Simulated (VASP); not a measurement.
Here is a VASP 6.6.1 calculation.

The input INCAR:

```
SYSTEM = AcTe
PREC     = Accurate       ! precision mode
ENCUT    = 520            ! plane-wave cutoff, eV
EDIFF    = 1E-6           ! SCF threshold, eV
ISMEAR   = 0              ! smearing method
SIGMA    = 0.05           ! smearing width, eV
LREAL    = .False.        ! projectors in reciprocal space
LASPH    = .True.         ! aspherical terms in the spheres
NELM     = 100            ! most SCF steps
ALGO     = Normal         ! electronic algorithm
ISIF     = 2              ! what is computed and relaxed
LWAVE    = .False.        ! write WAVECAR
LCHARG   = .False.        ! write CHGCAR
GGA      = PS             ! functional
NBANDS   = 25             ! bands
```

Contents of KPOINTS:

```
Automatic mesh
0
Gamma
  4 4 4
  0 0 0
```

File POSCAR:

```
AcTe
1.0
    5.1114671287      0.0000000000      0.0000000000
   -2.5557335644      4.4266603840      0.0000000000
    0.0000000000      0.0000000000      7.1241337930
Ac Te
2 2
Direct
    0.0000000000      0.0000000000      0.0000000000
    0.0000000000      0.0000000000      0.5000000000
    0.3333333333      0.6666666667      0.2500000000
    0.6666666667      0.3333333333      0.7500000000
```

Potentials or basis: VASP PAW PBE potentials, release 64 (Ac, Te).

Launch:

```sh
$ cat potpaw_PBE.64/Ac/POTCAR potpaw_PBE.64/Te/POTCAR > POTCAR
$ mpirun -np 1 vasp_std > vasp.out
```

What does it give for the band gap on the k mesh?

Zero (bands 17 and 18 overlap by 0.97 eV).

What does it give for the pressure?

-2.0 GPa.

Stress tensor (GPa, compression positive):
```
-4.01  0.00  0.00
 0.00 -4.01  0.00
 0.00  0.00  1.92
```

Caveat: the stress differs along the axes, from -4 to 2 GPa; the PAW data sets were made with another functional, which shifts forces and pressure a little; spin-orbit coupling is left out, which moves the levels of the heavy elements.

Time and hardware: the PBEsol single point behind this (4 atoms in its input) took 33 s of wall time on one MPI rank of AMD EPYC 9R45 (Zen 5). The host was shared with other jobs, which can slow a run.
